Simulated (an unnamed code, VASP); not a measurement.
Two plane-wave programs on Tl

```
CELL_PARAMETERS angstrom
14.00000 0.00000 0.00000
0.00000 14.40000 0.00000
0.00000 0.00000 14.80000
ATOMIC_POSITIONS crystal
Tl 0.50000 0.50000 0.50000
```

Alike in both runs: task single point; functional PBEsol; k mesh 1 × 1 × 1; occupations fermi-dirac, width 0.01 eV; collinear spin.

|  | VASP | unnamed code |
| --- | --- | --- |
| version | VASP 6.6.1 | unnamed code |
| potentials or method | VASP PAW PBE potentials, release 64 (Tl_d) | plane waves (420 eV) with PAW, scalar-relativistic |
| plane-wave cutoff (eV) | 520 | 420 |
| valence electrons in the cell | 13 | 13 |

The unnamed code gave:

| Property | Result |
| --- | --- |
| net moment per atom (μB) | 1.00 |
| size of the moment on the site where the two differ most (μB) | 1.00 |

Task: Estimate VASP's values.

Result: net moment per atom (μB): 1.00; size of the moment on the site where the two differ most (μB): 0.22.

VASP's potentials were made for PBE, not for PBEsol, and the unnamed code warns of the same on its side. Site moments also hang on the region over which each program counts them. The unnamed code's warnings: lower state not reached, negative dielectric reading, stability check not made.

Spin-orbit coupling is off throughout.

How long it took:

|  | VASP | unnamed code |
| --- | --- | --- |
| wall time | not given | 103 s |
| run on | 1 core | 4 threads |
| processor | AMD EPYC 7R43 (Zen 3) | Arm Neoverse V1 |
| launch command | `mpirun -np 1 vasp_gam > vasp.out` | `dft run input.yaml --threads 4 --pin off --max-ram 8192MiB --backend cpu --events-out ev --progress --plain --runs-dir out` |

Each time is that of a single run on a shared host, so it is rough. A time includes anything else that the run computed. The unnamed code was a development build.
